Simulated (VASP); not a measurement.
# ZnS (F-43m) in VASP: vibrations by perturbation theory with PBE

Aim: the vibrations by perturbation theory of ZnS with PBE.

Everything below comes from runs of VASP 6.6.1. Logs are shortened: lines on timing, memory, paths and dates and some standing lists are left out, and cuts for length are marked.

## Step 1: The cell of the first run

The structure is cubic, space group F-43m (No. 216). Conventional cell: a = 5.442 Å, b = 5.442 Å, c = 5.442 Å, α = 90.00°, β = 90.00°, γ = 90.00°. Within 3.1 Å of Zn (site symmetry -43m) lie 4 S at 2.36 Å. Within 3.1 Å of S (site symmetry -43m) lie 4 Zn at 2.36 Å.

## Step 2: Vibrations by perturbation theory, PBE

File INCAR:

```
SYSTEM = ZnS
PREC     = Accurate       ! precision mode
ENCUT    = 500            ! plane-wave cutoff, eV
EDIFF    = 1E-8           ! SCF threshold, eV
ISMEAR   = 0              ! smearing method
SIGMA    = 0.01           ! smearing width, eV
LREAL    = .FALSE.        ! projectors in reciprocal space
LASPH    = .TRUE.         ! aspherical terms in the spheres
NELM     = 120            ! most SCF steps
ALGO     = Normal         ! electronic algorithm
ISIF     = 2              ! what is computed and relaxed
LWAVE    = .FALSE.        ! write WAVECAR
LCHARG   = .FALSE.        ! write CHGCAR
GGA      = PE             ! functional
NBANDS   = 16             ! bands
IBRION   = 8              ! ionic algorithm
NSW      = 1              ! ionic steps
LEPSILON = .TRUE.         ! dielectric tensor by DFPT
GGA_COMPAT= .FALSE.
```

File KPOINTS:

```
Automatic mesh
0
G
  6 6 6
  0 0 0
```

File POSCAR:

```
ZnS
1.0
    0.0000000000      2.7211787028      2.7211787028
    2.7211787028      0.0000000000      2.7211787028
    2.7211787028      2.7211787028      0.0000000000
Zn S
1 1
Direct
    0.0000000000      0.0000000000      0.0000000000
    0.2500000000      0.2500000000      0.2500000000
```

Potentials or basis: VASP PAW PBE potentials, release 64 (Zn, S).

Launch:

```
cat potpaw_PBE.64/Zn/POTCAR potpaw_PBE.64/S/POTCAR > POTCAR
mpirun -np 1 vasp_std > vasp.out
```

OUTCAR:

```text
SYSTEM = ZnS
   PREC = Accurate
   ENCUT = 500
   EDIFF = 1E-8
   ISMEAR = 0
   LREAL = .FALSE.
   LASPH = .TRUE.
   NELM = 120
   ISIF = 2
   GGA = PE
   IBRION = 8
   NSW = 1
   LEPSILON = .TRUE.

 ion  position               nearest neighbor table
   1  0.000  0.000  0.000-   2 2.36   2 2.36   2 2.36   2 2.36
   2  0.250  0.250  0.250-   1 2.36   1 2.36   1 2.36   1 2.36

  LATTYP: Found a face centered cubic cell.
 ALAT       =     5.4423574056

  Lattice vectors:

 A1 = (   0.0000000000,   2.7211787028,   2.7211787028)
 A2 = (   2.7211787028,   0.0000000000,   2.7211787028)
 A3 = (   2.7211787028,   2.7211787028,   0.0000000000)

Analysis of symmetry for initial positions (statically):
=====================================================================
 Subroutine PRICEL returns:
 Original cell was already a primitive cell.

 Routine SETGRP: Setting up the symmetry group for a
 face centered cubic supercell.

 Subroutine GETGRP returns: Found 24 space group operations
 (whereof 24 operations were pure point group operations)
 out of a pool of 48 trial point group operations.

The static configuration has the point symmetry T_d .

Analysis of symmetry for dynamics (positions and initial velocities):
=====================================================================
 Subroutine PRICEL returns:
 Original cell was already a primitive cell.

 Routine SETGRP: Setting up the symmetry group for a
 face centered cubic supercell.

 Subroutine GETGRP returns: Found 24 space group operations
 (whereof 24 operations were pure point group operations)
 out of a pool of 48 trial point group operations.

The dynamic configuration has the point symmetry T_d .

 Subroutine INISYM returns: Found 24 space group operations
 (whereof 24 operations are pure point group operations),
 and found     1 'primitive' translations

----------------------------------------------------------------------------------------

                                     Primitive cell

  volume of cell :      40.2996

  direct lattice vectors                    reciprocal lattice vectors
     0.000000000  2.721178703  2.721178703    -0.183743905  0.183743905  0.183743905
     2.721178703  0.000000000  2.721178703     0.183743905 -0.183743905  0.183743905
     2.721178703  2.721178703  0.000000000     0.183743905  0.183743905 -0.183743905

  length of vectors
     3.848327827  3.848327827  3.848327827     0.318253778  0.318253778  0.318253778

  position of ions in fractional coordinates (direct lattice)
     0.000000000  0.000000000  0.000000000
     0.250000000  0.250000000  0.250000000

  ion indices of the primitive-cell ions
   primitive index   ion index
                 1           1
                 2           2

----------------------------------------------------------------------------------------

 KPOINTS: Automatic mesh

Automatic generation of k-mesh.
 Grid dimensions read from file:
 generate k-points for:    6    6    6

 Generating k-lattice:

[... 441 lines left out ...]

 Free energy of the ion-electron system (eV)
  ---------------------------------------------------
  ---------------------------------------------------
  free energy    TOTEN  =        -0.64402011 eV

  energy without entropy =       -0.64402011

------------------------ aborting loop because EDIFF is reached ----------------------------------------

--------------------------------------- Ionic step        2  -------------------------------------------

------------------------ aborting loop because EDIFF is reached ----------------------------------------

--------------------------------------- Ionic step        3  -------------------------------------------

------------------------ aborting loop because EDIFF is reached ----------------------------------------

 PIEZOELECTRIC TENSOR FIELD DIRECTION 3  (e Angst)
 -----------------------------------------------------------------------------
    -0.00003 -1.75078  0.00000           ( -0.00000  0.02644  0.00000)
    -1.75078 -0.00003  0.00000           (  0.02644 -0.00000  0.00000)
     0.00000  0.00000 -0.00107           (  0.00000  0.00000 -0.00000)

 PIEZOELECTRIC TENSOR FIELD DIRECTION 3  (C/m^2)
 -----------------------------------------------------------------------------
    -0.00001 -0.69605  0.00000
    -0.69605 -0.00001  0.00000
     0.00000  0.00000 -0.00043

--------------------------------------- Ionic step        4  -------------------------------------------

------------------------ aborting loop because EDIFF is reached ----------------------------------------

[... ionic steps 5 to 6 ...]

--------------------------------------- Ionic step        7  -------------------------------------------

 Free energy of the ion-electron system (eV)
  ---------------------------------------------------
  ---------------------------------------------------
  free energy    TOTEN  =        -0.10582320 eV

  energy without entropy =       -0.10582320

------------------------ aborting loop because EDIFF is reached ----------------------------------------

 INTERNAL STRAIN TENSOR  FOR ION    2  DIRECTION 1   (eV/Angst):
 -----------------------------------------------------------------------------
     0.01007  0.00000  0.00000
     0.00000  0.00571 -4.82376
     0.00000 -4.82376  0.00571

 MACROSCOPIC STATIC DIELECTRIC TENSOR (including local field effects in DFT)
 ------------------------------------------------------
           6.349884     0.000000    -0.000000
          -0.000000     6.349884     0.000000
           0.000000    -0.000000     6.349884
 ------------------------------------------------------

 PIEZOELECTRIC TENSOR (including local field effects)  for field in x, y, z        (e  Angst)
          XX          YY          ZZ          XY          YZ          ZX
  --------------------------------------------------------------------------------
  x     0.00000     0.00000     0.00000     0.00000    -1.77299     0.00000
  y     0.00000    -0.00000     0.00000     0.00000     0.00000    -1.77299
  z     0.00000     0.00000     0.00000    -1.77299     0.00000     0.00000

 PIEZOELECTRIC TENSOR (including local field effects)  for field in x, y, z        (C/m^2)
          XX          YY          ZZ          XY          YZ          ZX
  --------------------------------------------------------------------------------
  x     0.00000     0.00000     0.00000     0.00000    -0.70488     0.00000
  y     0.00000    -0.00000     0.00000     0.00000     0.00000    -0.70488
  z     0.00000     0.00000     0.00000    -0.70488     0.00000     0.00000

 BORN EFFECTIVE CHARGES (including local field effects) (in |e|, cummulative output)
 ---------------------------------------------------------------------------------
 ion    1
    1     2.09037     0.00000    -0.00000
    2    -0.00000     2.09037     0.00000
    3     0.00000     0.00000     2.09037
 ion    2
    1    -2.09037    -0.00000     0.00000
    2     0.00000    -2.09037     0.00000
    3    -0.00000    -0.00000    -2.09037

 INTERNAL STRAIN TENSOR FOR ION    2 for displacements in x,y,z  (eV/Angst):
          X           Y           Z          XY          YZ          ZX
  --------------------------------------------------------------------------------
  x     0.00000     0.00000     0.00000     0.00000    -4.82376     0.00000
  y    -0.00000    -0.00000    -0.00000     0.00000     0.00000    -4.82376
  z     0.00000     0.00000     0.00000    -4.82376     0.00000     0.00000

 SECOND DERIVATIVES (NOT SYMMETRIZED)
 ------------------------------------
               1X          1Y          1Z          2X          2Y          2Z
  1X    -5.320529    0.000000    0.000000    5.320529    0.000000    0.000000
  1Y     0.000000   -5.320529    0.000000    0.000000    5.320529    0.000000
  1Z     0.000000    0.000000   -5.320529    0.000000    0.000000    5.320529
  2X     5.399685    0.000000    0.000000   -5.399685    0.000000    0.000000
  2Y     0.000000    5.399685    0.000000    0.000000   -5.399685    0.000000
  2Z     0.000000    0.000000    5.399685    0.000000    0.000000   -5.399685

 Eigenvectors and eigenvalues of the dynamical matrix
 ----------------------------------------------------

   1 f  =    7.812928 THz    49.090077 2PiTHz  260.611238 cm-1    32.311661 meV
             X         Y         Z           dx          dy          dz
      0.000000  0.000000  0.000000     0.000000    0.570774    0.000000
      1.360589  1.360589  1.360589     0.000000   -0.821107    0.000000
[... 21 lines left out ...]
   6 f/i=    0.027037 THz     0.169879 2PiTHz    0.901862 cm-1     0.111817 meV
             X         Y         Z           dx          dy          dz
      0.000000  0.000000  0.000000     0.000000    0.000000    0.821107
      1.360589  1.360589  1.360589     0.000000    0.000000    0.570774

--------------------------------------------------------------------------------------------------------

 MACROSCOPIC STATIC DIELECTRIC TENSOR IONIC CONTRIBUTION
 ------------------------------------------------------
           3.660377     0.000000     0.000000
           0.000000     3.660377     0.000000
           0.000000     0.000000     3.660377
 ------------------------------------------------------

 ELASTIC MODULI CONTR FROM IONIC RELAXATION (kBar)
 Direction    XX          YY          ZZ          XY          YZ          ZX
 --------------------------------------------------------------------------------
 XX          -0.0000     -0.0000     -0.0000      0.0000      0.0000     -0.0000
 YY          -0.0000     -0.0000     -0.0000      0.0000      0.0000     -0.0000
 ZZ          -0.0000     -0.0000     -0.0000      0.0000      0.0000     -0.0000
 XY           0.0000      0.0000      0.0000   -172.2272     -0.0000     -0.0000
 YZ           0.0000      0.0000      0.0000     -0.0000   -172.2272     -0.0000
 ZX          -0.0000     -0.0000     -0.0000     -0.0000     -0.0000   -172.2272
 --------------------------------------------------------------------------------

 PIEZOELECTRIC TENSOR IONIC CONTR  for field in x, y, z        (C/m^2)
          XX          YY          ZZ          XY          YZ          ZX
  --------------------------------------------------------------------------------
  x    -0.00000    -0.00000    -0.00000     0.00000     0.74711     0.00000
  y     0.00000     0.00000     0.00000     0.00000     0.00000     0.74711
  z    -0.00000    -0.00000    -0.00000     0.74711     0.00000     0.00000
```

Wall time 7.2 min (1 thread of Intel Xeon 8259CL, shared host); peak memory 0.22 GiB.

Results:

```
Electronic dielectric tensor (diagonal)                 : 6.35
Born charges (mean of the diagonal)                     : Zn +2.09; S -2.09 e
Highest phonon frequency at Γ, LO-TO splitting left out : 261 cm⁻¹
```

Phonon frequencies in cm⁻¹ (negative: imaginary):
```tsv
q point	frequencies
(0.000, 0.000, 0.000)	-1 -1 -1 261 261 261
```

Electronic dielectric tensor:
```
6.35 0.00 0.00
0.00 6.35 0.00
0.00 0.00 6.35
```

Born effective charge tensors (e):
atom 1, Zn
```
2.09 0.00 0.00
0.00 2.09 0.00
0.00 0.00 2.09
```
atom 2, S
```
-2.09  0.00  0.00
 0.00 -2.09  0.00
 0.00  0.00 -2.09
```
